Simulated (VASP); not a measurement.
Runs of VASP 6.6.1 on Ce2O (antifluorite type). The structure is that of space group Fm-3m (No. 225), or close to it. The cells are those of the table. 

| cell | gap on the mesh (eV) | pressure (GPa) |
| --- | --- | --- |
| a = 4.325 Å, angles 60.0°, 3 atoms | none | (a) |
| a = 4.268 Å, angles 60.0°, 3 atoms | none | 1.7 |
| a = 4.353 Å, angles 60.0°, 3 atoms | none | (b) |
| a = 4.381 Å, angles 60.0°, 3 atoms | none | -4.9 |
| a = 4.297 Å, angles 60.0°, 3 atoms | none | -0.2 |

Alike in all rows: task single point; level PBE; potentials or basis VASP PAW PBE potentials, release 64 (Ce, O); no spin polarisation; k mesh 16 × 16 × 16; cutoff (eV) 520; smearing fermi-dirac 0.0612256 eV.

Problem. Estimate the missing entries.

Solution. (a) -2.0; (b) -3.5.

Caveats: spin-orbit coupling is left out, which moves the levels of the heavy elements; the run has no spin polarisation; without U or exact exchange the f levels are misplaced, which can close gaps and shift moments and volumes.

A k mesh can miss the band edges, and the runs leave out spin-orbit coupling on Ce.

A gap of «none» marks levels without a gap at the run's occupations.

Timing: 5 timed runs behind this (PBE single point; inputs of 3 atoms) took 5.1 to 9.1 min of wall time each (median 6.1 min), on one MPI rank of virtual AMD Turin. Launch command: `mpirun -np 1 vasp_std > vasp.out`. The hosts were shared with other jobs.
